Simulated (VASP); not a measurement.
# MgS in VASP: a series of runs

The runs below take MgS through single point, with r2SCAN, PBE0.

Everything below comes from runs of VASP 6.6.1. Logs are shortened: lines on timing, memory, paths and dates and some standing lists are left out, and cuts for length are marked.

### 1 The cell of the first run

Symmetry: I4mm, No. 107, tetragonal system. The conventional cell has a = 3.679 Å, b = 3.679 Å, c = 5.255 Å, α = 90.00°, β = 90.00°, γ = 90.00°. Within 3.4 Å of S (site symmetry 4mm) lie 6 Mg at 2.58 to 2.68 Å. Mg (site symmetry 4mm) has 6 S at 2.58 to 2.68 Å within 3.4 Å.

### 2 Single point, r2SCAN (last atom moved by 0.05 Å along z, cell strained by +1.0% along z)

Contents of INCAR:

```
  METAGGA = R2SCAN
  ISMEAR = 0
  SIGMA = 0.03
  LWAVE = False
  LCHARG = False
  ISIF = 2
  PREC = Accurate
  LASPH = True
  LREAL = False
  ALGO = Normal
  EDIFF = 1E-6
  NELM = 120
  GGA_COMPAT = False
  ENCUT = 340
  EFERMI = MIDGAP
  LMIXTAU = True
```

Contents of KPOINTS:

```
Automatic mesh
0
Gamma
  7 7 7
  0 0 0
```

Contents of POSCAR:

```
MgS
1.0
    0.0000000000      2.6016500000      2.6276665000
    2.6016500000      0.0000000000      2.6276665000
    2.6016500000      2.6016500000      0.0000000000
S Mg
1 1
Direct
    0.5000000000      0.5000000000      0.5000000000
    0.0096092900      0.0096092900     -0.0096092900
```

Potentials or basis: VASP PAW PBE potentials, release 64 (S, Mg).

Run with:

```bash
$ cat potpaw_PBE.64/S/POTCAR potpaw_PBE.64/Mg/POTCAR > POTCAR
$ mpirun -np 1 vasp_std > vasp.out
```

OUTCAR:

```text
METAGGA = R2SCAN
   ISMEAR = 0
   ISIF = 2
   PREC = Accurate
   LASPH = True
   LREAL = False
   EDIFF = 1E-6
   NELM = 120
   ENCUT = 340
   EFERMI = MIDGAP

 Found     40 irreducible k-points:

 Following reciprocal coordinates:
            Coordinates               Weight
  0.000000  0.000000  0.000000      1.000000
  0.142857  0.000000  0.000000      8.000000
  0.285714  0.000000  0.000000      8.000000
  0.428571  0.000000  0.000000      8.000000
  0.142857  0.142857  0.000000      2.000000
  0.285714  0.142857  0.000000      8.000000
   k-points           NKPTS =     40   k-points in BZ     NKDIM =     40   number of bands    NBANDS=      8
   number of dos      NEDOS =    301   number of ions     NIONS =      2
   total plane-waves  NPLWV =  13824
   dimension x,y,z NGX =    24 NGY =   24 NGZ =   24
   dimension x,y,z NGXF=    48 NGYF=   48 NGZF=   48
   ions per type =               1   1
   NGX,Y,Z   is equivalent  to a cutoff of  10.79, 10.79, 10.84 a.u.
   NGXF,Y,Z  is equivalent  to a cutoff of  21.58, 21.58, 21.69 a.u.
 SYSTEM =  unknown system
   PREC   = accura    normal or accurate (medium, high low for compatibility)
   ISTART =      0    job   : 0-new  1-cont  2-samecut
   ICHARG =      2    charge: 1-file 2-atom 10-const
   ISPIN  =      1    spin polarized calculation?
   LNONCOLLINEAR =      F non collinear calculations
   LSORBIT =      F    spin-orbit coupling
   LASPH  =      T    aspherical Exc in radial PAW
   ENCUT  =  340.0 eV  24.99 Ry    5.00 a.u.   5.56  5.56  5.53*2*pi/ulx,y,z
   NELM   =    120;   NELMIN=  2; NELMDL= -5     # of ELM steps
   EDIFF  = 0.1E-05   stopping-criterion for ELM
   LREAL  =      F    real-space projection
   EDIFFG = 0.1E-04   stopping-criterion for IOM
   NSW    =      0    number of steps for IOM
   IBRION =     -1    ionic relax: 0-MD 1-quasi-New 2-CG
   NFREE  =      0    steps in history (QN), initial steepest desc. (CG)
   ISIF   =      2    stress and relaxation
   ISYM   =      2    0-nonsym 1-usesym 2-fastsym
   POTIM  = 0.5000    time-step for ionic-motion
   TEBEG  =    0.0;   TEEND  =   0.0 temperature during run

   SCALEE = 1.0000    scale energy and forces
   PSTRESS=    0.0 pullay stress
   NELECT =       8.0000    total number of electrons
   NUPDOWN=      -1.0000    fix difference up-down
   EMIN   =  10.00;   EMAX   =-10.00  energy-range for DOS
   EFERMI =   0.00;   METHOD = MIDGAP
   ISMEAR =     0;   SIGMA  =   0.03  broadening in eV -4-tet -1-fermi 0-gaus
   EFERMI_NEDOS =   21; number of points for ismear=-14 and -15
   IALGO  =     38    algorithm
   IMIX   =      4    mixing-type and parameters
     AMIX     =   0.40;   BMIX     =  1.00
     AMIX_MAG =   1.60;   BMIX_MAG =  1.00
  volume/ion in A,a.u.               =      17.79       120.02
  Fermi-wavevector in a.u.,A,eV,Ry     =   0.995571  1.881356 13.485568  0.991161
  Thomas-Fermi vector in A             =   2.127600
   LORBIT       =      0    0 simple, 1 ext, 2 COOP (PROOUT), +10 PAW based schemes
   METAGGA = R2SCAN    functional components
   LHFCALC =     F    Hartree Fock is set to
   AEXX    =    0.0000 exact exchange contribution
   IVDW    =     0    specifies the selected vdW correction
   LEPSILON=     F    determine dielectric tensor
   LRPA    =     F    only Hartree local field effects (RPA)

   CSHIFT  =0.1000    complex shift for real part using Kramers Kronig

   OMEGAMAX=  -1.0    maximum frequency
 non-spin polarized calculation
 Gauss-broadening in eV      SIGMA  =   0.03
  energy-cutoff  :      340.00
  volume of cell :       35.57
 maximum number of plane-waves:       531
 NGX is ok and might be reduce to    24

 number of electron       8.0000000 magnetization

 Free energy of the ion-electron system (eV)
  ---------------------------------------------------
  ext. energy  EPLUGINS =         0.00000000
  ---------------------------------------------------
  free energy    TOTEN  =       -15.50332706 eV

  energy without entropy =      -15.50332706  energy(sigma->0) =      -15.50332706

 E-fermi :   5.2235     XC(G=0): -10.0442

 val. band max:        3.4287032323   @ k =   0.0000   0.0000   0.0000
 cond. band min:       7.0182300461   @ k =   0.4286   0.0000   0.4286
 fundamental gap:      3.5895268138
 Fermi energy:         5.2234666392

 k-point     1 :       0.0000    0.0000    0.0000
  band No.  band energies     occupation
      1      -9.7206      2.00000
      2       3.3905      2.00000
      3       3.3905      2.00000
      4       3.4287      2.00000
      5       7.9364      0.00000
      6      11.8760      0.00000
      7      11.9774      0.00000
      8      11.9774      0.00000

 k-point     2 :       0.1429    0.0000    0.0000
  band No.  band energies     occupation
      1      -9.5227      2.00000
      2       2.1557      2.00000
      3       3.2654      2.00000
      4       3.2783      2.00000
      5       8.8315      0.00000
      6      11.6597      0.00000
      7      12.1857      0.00000
      8      12.2716      0.00000

 k-point     3 :       0.2857    0.0000    0.0000
  band No.  band energies     occupation
      1      -9.0115      2.00000
      2       0.1555      2.00000
      3       3.0018      2.00000
      4       3.0141      2.00000
      5       8.9934      0.00000
      6      11.5479      0.00000
      7      11.6634      0.00000
      8      12.9591      0.00000

 k-point     4 :       0.4286    0.0000    0.0000
  band No.  band energies     occupation
      1      -8.5004      2.00000
      2      -1.2190      2.00000
      3       2.8067      2.00000
      4       2.8361      2.00000
      5       8.6557      0.00000
      6      10.9320      0.00000
      7      11.0359      0.00000
      8      14.4286      0.00000

 k-point     5 :       0.1429    0.1429    0.0000
  band No.  band energies     occupation
      1      -9.4623      2.00000
      2       2.2482      2.00000
      3       2.9916      2.00000
      4       2.9916      2.00000
      5       9.2439      0.00000
      6      10.7651      0.00000
      7      12.2142      0.00000
      8      12.8700      0.00000

 k-point     6 :       0.2857    0.1429    0.0000
  band No.  band energies     occupation
      1      -9.0596      2.00000
      2       0.7577      2.00000
      3       2.6685      2.00000
      4       2.6741      2.00000
      5       9.5856      0.00000
      6      10.7627      0.00000
      7      11.3500      0.00000
      8      12.9226      0.00000

 [... further k-points ...]

------------------------ aborting loop because EDIFF is reached ----------------------------------------

  FORCE on cell =-STRESS in cart. coord.  units (eV):
  Direction    XX          YY          ZZ          XY          YZ          ZX
  --------------------------------------------------------------------------------------
  -------------------------------------------------------------------------------------
  Total       -0.2017035     -0.2017035     -0.3503615      0.0000000      0.0000000      0.0000000
  in kB       -9.0850234     -9.0850234    -15.7807992      0.0000000      0.0000000      0.0000000
  external PRESSURE =     -11.3169487 kB  Pullay stress =       0.0000000 kB

 VOLUME and BASIS-vectors are now :
 -----------------------------------------------------------------------------
  energy-cutoff  :      340.00
  volume of cell :       35.57
      direct lattice vectors                 reciprocal lattice vectors
     0.000000000  2.601650000  2.627666500    -0.192185728  0.192185728  0.190282899
     2.601650000  0.000000000  2.627666500     0.192185728 -0.192185728  0.190282899
     2.601650000  2.601650000  0.000000000     0.192185728  0.192185728 -0.190282899

 POSITION                                       TOTAL-FORCE (eV/Angst)
 -----------------------------------------------------------------------------------
      2.60165      2.60165      2.62767         0.000000      0.000000      0.115165
      2.60165      2.60165      0.05050         0.000000      0.000000     -0.115165
 -----------------------------------------------------------------------------------
    total drift:                                0.000000      0.000000      0.003498

  FREE ENERGIE OF THE ION-ELECTRON SYSTEM (eV)
  ---------------------------------------------------
  free  energy   TOTEN  =       -15.5033270644 eV

  energy  without entropy=      -15.5033270644  energy(sigma->0) =      -15.50332706
```

Wall time 25 s (1 thread of AMD EPYC 9R45 (Zen 5), shared host); peak memory 0.11 GiB.

What came out:

| Item | Value |
| --- | --- |
| Free energy | -15.5033 eV |
| Pressure | -1.1 GPa |
| Largest force | 0.115 eV/Å |
| Band gap on the k mesh | 3.59 eV (least direct gap 4.51 eV) |

Forces on the atoms (eV/Å):
```
S    0.000  0.000  0.115
Mg   0.000  0.000 -0.115
```

Stress tensor (GPa, compression positive):
```
-0.91  0.00  0.00
 0.00 -0.91  0.00
 0.00  0.00 -1.58
```

Caveat: the cell differs from its parent crystal (last atom moved by 0.05 Å along z, cell strained by +1.0% along z); the PAW data sets were made with another functional, which shifts forces and pressure a little. A k mesh can miss the band edges.

### 3 Single point, r2SCAN (last atom moved by 0.05 Å along z, cell strained by +1.0% along z)

Edit INCAR of step 2 so:

```diff
@@ -10,6 +10,6 @@
   ALGO = Normal
-  EDIFF = 1E-6
+  EDIFF = 1E-7
   NELM = 120
   GGA_COMPAT = False
-  ENCUT = 340
+  ENCUT = 650
   EFERMI = MIDGAP
```

Contents of KPOINTS:

```
Automatic mesh
0
Gamma
  14 14 14
  0 0 0
```

POSCAR is that of step 2.

Potentials or basis: VASP PAW PBE potentials, release 64 (S, Mg).

Run with:

```bash
$ cat potpaw_PBE.64/S/POTCAR potpaw_PBE.64/Mg/POTCAR > POTCAR
$ mpirun -np 1 vasp_std > vasp.out
```

Run time: 5.4 min. Hardware: 1 thread of AMD EPYC 9R45 (Zen 5), shared host; peak memory 0.24 GiB.

It converged, with:

```
Free energy            : -15.5059 eV
Pressure               : -1.1 GPa
Largest force          : 0.116 eV/Å
Band gap on the k mesh : 3.37 eV (least direct gap 4.51 eV)
```

Forces in eV/Å, atoms in the order of the input:
```
S    0.000  0.000  0.116
Mg   0.000  0.000 -0.116
```

Stress tensor (GPa, compression positive):
```
-0.92  0.00  0.00
 0.00 -0.92  0.00
 0.00  0.00 -1.59
```

Levels at points of the mesh, in eV from the valence-band top:
```
           k point  band 2  band 3  band 4  band 5  band 6  band 7
(0.00, 0.00, 0.00)   -0.04   -0.04    0.00    4.51    8.45    8.55
(0.50, 0.00, 0.00)   -4.85   -0.65   -0.62    5.17    7.42    7.52
(0.50, 0.50, 0.00)   -4.25   -1.70   -1.70    3.43    4.96   12.94
(0.50, 0.00, 0.50)   -4.24   -1.79   -1.70    3.37    4.92   13.05
```

Caveat: the cell differs from its parent crystal (last atom moved by 0.05 Å along z, cell strained by +1.0% along z); the PAW data sets were made with another functional, which shifts forces and pressure a little. A k mesh can miss the band edges.

### 4 Single point, PBE0

This run uses another cell than the first one, of 17.96 Å³/atom.

Contents of POSCAR:

```
MgS
1.0
    0.0000000000      2.6188799723      2.6188799723
    2.6188799723      0.0000000000      2.6188799723
    2.6188799723      2.6188799723      0.0000000000
S Mg
1 1
Direct
    0.5000000000      0.5000000000      0.5000000000
    0.0000000000      0.0000000000      0.0000000000
```

Contents of INCAR.step1:

```
SYSTEM = MgS
PREC     = Accurate       ! precision mode
ENCUT    = 520            ! plane-wave cutoff, eV
EDIFF    = 1E-5           ! SCF threshold, eV
ISMEAR   = -1             ! smearing method
SIGMA    = 0.05           ! smearing width, eV
LREAL    = .False.        ! projectors in reciprocal space
LASPH    = .True.         ! aspherical terms in the spheres
NELM     = 60             ! most SCF steps
ALGO     = Normal         ! electronic algorithm
ISIF     = 2              ! what is computed and relaxed
LWAVE    = .True.         ! write WAVECAR
NBANDS   = 11             ! bands
GGA      = PE             ! functional
```

Contents of INCAR.step2:

```
SYSTEM = MgS
PREC     = Accurate       ! precision mode
ENCUT    = 520            ! plane-wave cutoff, eV
EDIFF    = 1E-7           ! SCF threshold, eV
ISMEAR   = -1             ! smearing method
SIGMA    = 0.05           ! smearing width, eV
LREAL    = .False.        ! projectors in reciprocal space
LASPH    = .True.         ! aspherical terms in the spheres
NELM     = 60             ! most SCF steps
ALGO     = Normal         ! electronic algorithm
ISIF     = 2              ! what is computed and relaxed
LWAVE    = .False.        ! write WAVECAR
LCHARG   = .True.         ! write CHGCAR
GGA      = PE             ! functional
LHFCALC  = .True.         ! exact exchange
AEXX     = 0.25           ! exact-exchange fraction
PRECFOCK = Normal       
LELF     = .True.         ! ELF
LVHAR    = .True.       
NBANDS   = 11             ! bands
ISTART   = 1
```

Contents of KPOINTS:

```
Automatic mesh
0
Gamma
  6 6 6
  0 0 0
```

Potentials or basis: VASP PAW PBE potentials, release 64 (S, Mg).

Run with:

```bash
$ cat potpaw_PBE.64/S/POTCAR potpaw_PBE.64/Mg/POTCAR > POTCAR
$ cp INCAR.step1 INCAR
$ mpirun -np 1 vasp_std > vasp.out
$ cp INCAR.step2 INCAR
$ mpirun -np 1 vasp_std > vasp.out
```

OUTCAR:

```text
SYSTEM = MgS
   PREC = Accurate
   ENCUT = 520
   EDIFF = 1E-7
   ISMEAR = -1
   LREAL = .False.
   LASPH = .True.
   NELM = 60
   ISIF = 2
   GGA = PE
   LHFCALC = .True.
   AEXX = 0.25
   PRECFOCK = Normal
   ISTART = 1

 ion  position               nearest neighbor table
   1  0.500  0.500  0.500-   2 2.62   2 2.62   2 2.62   2 2.62   2 2.62   2 2.62
   2  0.000  0.000  0.000-   1 2.62   1 2.62   1 2.62   1 2.62   1 2.62   1 2.62

  LATTYP: Found a face centered cubic cell.
 ALAT       =     5.2377599446

  Lattice vectors:

 A1 = (   0.0000000000,   2.6188799723,   2.6188799723)
 A2 = (   2.6188799723,   0.0000000000,   2.6188799723)
 A3 = (   2.6188799723,   2.6188799723,   0.0000000000)

Analysis of symmetry for initial positions (statically):
=====================================================================
 Subroutine PRICEL returns:
 Original cell was already a primitive cell.

 Routine SETGRP: Setting up the symmetry group for a
 face centered cubic supercell.

 Subroutine GETGRP returns: Found 48 space group operations
 (whereof 48 operations were pure point group operations)
 out of a pool of 48 trial point group operations.

The static configuration has the point symmetry O_h .

Analysis of symmetry for dynamics (positions and initial velocities):
=====================================================================
 Subroutine PRICEL returns:
 Original cell was already a primitive cell.

 Routine SETGRP: Setting up the symmetry group for a
 face centered cubic supercell.

 Subroutine GETGRP returns: Found 48 space group operations
 (whereof 48 operations were pure point group operations)
 out of a pool of 48 trial point group operations.

The dynamic configuration has the point symmetry O_h .

 Subroutine INISYM returns: Found 48 space group operations
 (whereof 48 operations are pure point group operations),
 and found     1 'primitive' translations

----------------------------------------------------------------------------------------

[... 117 lines left out ...]
   HFSCREENC=   0.0000 screening length for correlation (either q_TF or 0.3 A-1)
   ENCUTFOCK=  -1.0 apply spherical cutoff to Coloumb kernel
   IVDW    =     0    specifies the selected vdW correction
   LEPSILON=     F    determine dielectric tensor
   LRPA    =     F    only Hartree local field effects (RPA)
 non-spin polarized calculation
  energy-cutoff  :      520.00
  volume of cell :       35.92
 maximum number of plane-waves:       982
  NGX = 24; NGY = 24; NGZ = 24

 number of electron       8.0000001 magnetization

 Free energy of the ion-electron system (eV)
  ---------------------------------------------------
  ext. energy  EPLUGINS =         0.00000000
  ---------------------------------------------------
  free energy    TOTEN  =       -10.44424828 eV

  energy without entropy =      -10.44424828  energy(sigma->0) =      -10.44424828

 E-fermi :   3.5292     XC(G=0):  -7.5890

 val. band max:        2.5129142193   @ k =   0.0000   0.0000   0.0000
 cond. band min:       6.9525119788   @ k =   0.5000   0.5000   0.0000
 fundamental gap:      4.4395977595
 Fermi energy:         3.5292364607

 k-point     1 :       0.0000    0.0000    0.0000
  band No.  band energies     occupation
      1     -11.3853      2.00000
      2       2.5129      2.00000
      3       2.5129      2.00000
      4       2.5129      2.00000
      5       7.8567      0.00000
      6      12.3813      0.00000
      7      12.3813      0.00000
      8      12.3813      0.00000
      9      14.9496      0.00000
     10      14.9496      0.00000
     11      16.9229      0.00000
[... 197 lines left out ...]
 k-point    16 :      -0.3333    0.5000    0.1667
  band No.  band energies     occupation
      1      -9.5726      2.00000
      2      -1.5319      2.00000
      3      -0.2506      2.00000
      4       0.1774      2.00000
      5       8.6525      0.00000
      6      10.5437      0.00000
      7      13.6596      0.00000
      8      14.3035      0.00000
      9      18.4241      0.00000
     10      19.7013      0.00000
     11      20.1918      0.00000

------------------------ aborting loop because EDIFF is reached ----------------------------------------

  FORCE on cell =-STRESS in cart. coord.  units (eV):
  Direction    XX          YY          ZZ          XY          YZ          ZX
  --------------------------------------------------------------------------------------
  -------------------------------------------------------------------------------------
  Total       -0.5011028     -0.5011028     -0.5011028      0.0000000     -0.0000000      0.0000000
  in kB      -22.3491320    -22.3491320    -22.3491320      0.0000000     -0.0000000      0.0000000
  external PRESSURE =     -22.3491320 kB  Pullay stress =       0.0000000 kB

 VOLUME and BASIS-vectors are now :
 -----------------------------------------------------------------------------
  energy-cutoff  :      520.00
  volume of cell :       35.92
      direct lattice vectors                 reciprocal lattice vectors
     0.000000000  2.618879972  2.618879972    -0.190921312  0.190921312  0.190921312
     2.618879972  0.000000000  2.618879972     0.190921312 -0.190921312  0.190921312
     2.618879972  2.618879972  0.000000000     0.190921312  0.190921312 -0.190921312

 POSITION                                       TOTAL-FORCE (eV/Angst)
 -----------------------------------------------------------------------------------
      2.61888      2.61888      2.61888         0.000000      0.000000      0.000000
      0.00000      0.00000      0.00000        -0.000000     -0.000000     -0.000000
 -----------------------------------------------------------------------------------
    total drift:                               -0.000000     -0.000000     -0.000000

  FREE ENERGIE OF THE ION-ELECTRON SYSTEM (eV)
  ---------------------------------------------------
  free  energy   TOTEN  =       -10.4442482798 eV

  energy  without entropy=      -10.4442482797  energy(sigma->0) =      -10.44424828
```

It took 6.9 min on 1 thread of Intel Xeon 6975P-C (Granite Rapids), shared host; peak memory 0.18 GiB.

Results:

```
Free energy            : -10.4442 eV
Pressure               : -2.2 GPa
Band gap on the k mesh : 4.44 eV (least direct gap 5.34 eV)
```

Levels at points of the mesh, in eV from the valence-band top:
| k point | band 1 | band 2 | band 3 | band 4 | band 5 | band 6 | band 7 | band 8 | band 9 |
| --- | --- | --- | --- | --- | --- | --- | --- | --- | --- |
| (0.00, 0.00, 0.00) | -13.90 | 0.00 | 0.00 | 0.00 | 5.34 | 9.87 | 9.87 | 9.87 | 12.44 |
| (0.50, 0.00, 0.00) | -12.52 | -5.21 | -0.63 | -0.63 | 6.24 | 8.78 | 8.78 | 12.14 | 14.15 |
| (0.50, 0.50, 0.00) | -12.12 | -4.53 | -1.81 | -1.81 | 4.44 | 6.12 | 14.08 | 15.06 | 15.47 |

Caveat: the PAW data sets were made with another functional, which shifts forces and pressure a little. A k mesh can miss the band edges.

(Part 1 of 2 ends here.)
